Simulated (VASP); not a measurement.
Set up this calculation in VASP 6.6.1, as the native input.

```yaml
Task: relaxation of cell and atoms
Functional: PBE
Potentials_or_basis: VASP PAW PBE potentials, release 64 (Pb_d)
Cutoff: 600 eV
k_mesh: 11 × 11 × 11
Occupations: fermi-dirac, width 0.05 eV
Spin: no spin polarisation
Target_pressure: 20 GPa
Dipole_correction: no
Further_INCAR_settings: ALGO = Normal; EDIFF = 1e-06; IBRION = 2; EDIFFG = -0.03; NSW = 60; ISIF = 3
```

The structure of Pb lies in POSCAR:

```
Pb
1.0
    0.0000000000      3.4050000000      3.4050000000
    3.4050000000      0.0000000000      3.4050000000
    3.4050000000      3.4050000000      0.0000000000
Pb
2
Direct
    0.0000000000      0.0000000000      0.0000000000
    0.2500000000      0.2500000000      0.2500000000
```

This isn't the form of Pb at room conditions, which is fcc.

One way to write it, as run:

INCAR

```
ALGO     = Normal         # electronic algorithm
EDIFF    = 1E-6           # SCF threshold, eV
EDIFFG   = -0.03          # ionic threshold
ENCUT    = 600            # plane-wave cutoff, eV
GGA      = PE             # functional
IBRION   = 2              # ionic algorithm
ISIF     = 3              # what is computed and relaxed
ISMEAR   = -1             # smearing method
LASPH    = True           # aspherical terms in the spheres
LCHARG   = False          # write CHGCAR
LREAL    = False          # projectors in reciprocal space
LWAVE    = False          # write WAVECAR
NELM     = 80             # most SCF steps
NSW      = 60             # ionic steps
PREC     = Accurate       # precision mode
PSTRESS  = 200.0        
SIGMA    = 0.05           # smearing width, eV
```

KPOINTS

```
k-points
0
Gamma
  11 11 11
```

Potentials or basis: VASP PAW PBE potentials, release 64 (Pb_d).

Command:

```bash
$ cat potpaw_PBE.64/Pb_d/POTCAR > POTCAR
$ mpirun -np 1 vasp_std > vasp.out
```

Results of the run:

```json
{"Relaxed volume": "31.12 Å³/atom", "Relaxed cell": "a = 4.448 Å, b = 4.448 Å, c = 4.448 Å, α = 60.00°, β = 60.00°, γ = 60.00°", "Space group after relaxing (to 0.1 Å)": "Fd-3m (No. 227)", "Energy change on relaxing (the run minimises the enthalpy)": "+530.4 meV/atom", "Ionic steps": "5", "Pressure after relaxing": "20.1 GPa", "Band gap on the k mesh": "zero (bands 14 and 15 overlap by 1.29 eV)"}
```

Caveat: the cell is relaxed towards a set pressure, so the run minimises the enthalpy, not the energy; the volume moved by over 15 % at a fixed basis, so the end points are rough; spin-orbit coupling is left out, which moves the levels of the heavy elements.

Run time: 7.7 min on 1 thread of Intel(R) Xeon(R) 6975P-C (Granite Rapids), with other jobs on the host, peak memory 0.29 GiB.
